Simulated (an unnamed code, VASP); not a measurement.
# Two plane-wave programs on SnO2

```xyz
6
Lattice="4.7198 0.0000 0.0000 0.0000 4.7204 0.0000 0.0000 0.0000 3.1888" Properties=species:S:1:pos:R:3 pbc="T T T"
Sn    2.3599    2.3602    1.5944
Sn    0.0000    0.0000    0.0000
O     1.4444    1.4451    0.0000
O     3.8043    0.9151    1.5944
O     0.9156    3.8053    1.5944
O     3.2755    3.2754    0.0000
```

Alike in both runs: functional LDA; k mesh 6 × 6 × 8; occupations gaussian, width 0.02 eV; no spin polarisation.

The unnamed code relaxed the structure, and its values are those at the end. VASP's run is a single point on that final structure, the one shown.

|  | VASP | unnamed code |
| --- | --- | --- |
| version | VASP 6.6.1 | unnamed code |
| potentials or method | VASP PAW LDA potentials, release 64 (Sn_d, O), cutoff 520 eV | scalar-relativistic, plane waves, PAW |
| valence electrons in the cell | 52 | 52 |

```tsv
	VASP	unnamed code	unnamed code less VASP
gap on the k mesh at the Fermi level (eV)	1.21	1.18	-0.029
least direct gap on the mesh (eV)	1.21	1.18	-0.029
pressure (GPa)	1.4	0.0	-1.40
rms of the force components (eV/Å)	0.013	0.000	-0.0126
```

LDA's correlation is that of Perdew and Zunger in VASP and of Perdew and Wang (1992) in the unnamed code.

Time and hardware:

|  | unnamed code | VASP |
| --- | --- | --- |
| wall time | 7.9 s | not given |
| run on | 4 threads | 1 core |
| processor | Intel Xeon 6975P-C (Granite Rapids) | AMD EPYC 7R13 (Zen 3) |
| launch command | `dft run input.yaml --threads 4 --pin off --max-ram 12288MiB --backend cpu --events-out ev --progress --plain --runs-dir out` | `mpirun -np 1 vasp_std > vasp.out` |

Each run was timed once on a host shared with other jobs, which can slow it. The unnamed code's time covers its whole relaxation, of 7 steps. The unnamed code was a development build.
